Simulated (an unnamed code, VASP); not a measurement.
## K2HfSe3 in VASP and in the unnamed code

```
K Hf Se
1.0
     4.95395    0.00000    0.00000
     0.00000    4.95395    0.00000
     0.00000    0.00000    7.22697
K Hf Se
2 1 3
Cartesian
  2.4770 2.4770 0.0000
  2.4770 2.4770 3.6135
  0.0000 0.0000 0.0000
  2.4770 0.0000 0.0000
  0.0000 2.4770 0.0000
  0.0000 0.0000 3.6135
```

Alike in both runs: task relaxation of cell and atoms; functional PBE; k mesh 4 × 4 × 4; occupations gaussian, width 0.1 eV; no spin polarisation.

```csv
,VASP,unnamed code
version,VASP 6.6.1,unnamed code
potentials or method,"VASP PAW PBE potentials, release 64 (K_sv, Hf_pv, Se)","scalar-relativistic, plane waves, PAW"
plane-wave cutoff (eV),600,420
valence electrons in the cell,46,92
```

VASP gave:

- gap on the k mesh at the Fermi level, each at its own relaxed structure (eV): 0.08
- relaxed volume (Å³/atom): 29.16
- relaxed length of the cell vector where the two differ most in proportion (Å): 5.608

Problem. Which values does the unnamed code return?

Solution. gap on the k mesh at the Fermi level, each at its own relaxed structure (eV): 0.09; relaxed volume (Å³/atom): 29.28; relaxed length of the cell vector where the two differ most in proportion (Å): 5.616.

VASP's potentials hold 46 valence electrons a cell and the unnamed code's 92, so a difference there can come from the potentials and not from the codes.

Neither program's run includes spin-orbit coupling.

Cost of the runs:

- unnamed code: 134 s of wall time on 1 thread of an Arm Neoverse V1, started by `dft run input.yaml --threads 1 --pin off --max-ram 2560MiB --backend cpu --events-out ev --progress --plain --runs-dir out`.

Each time is that of a single run on a shared host, so it is rough. The unnamed code's time covers its whole relaxation, of 8 steps. The unnamed code was a development build. These times show the scale of the cost.
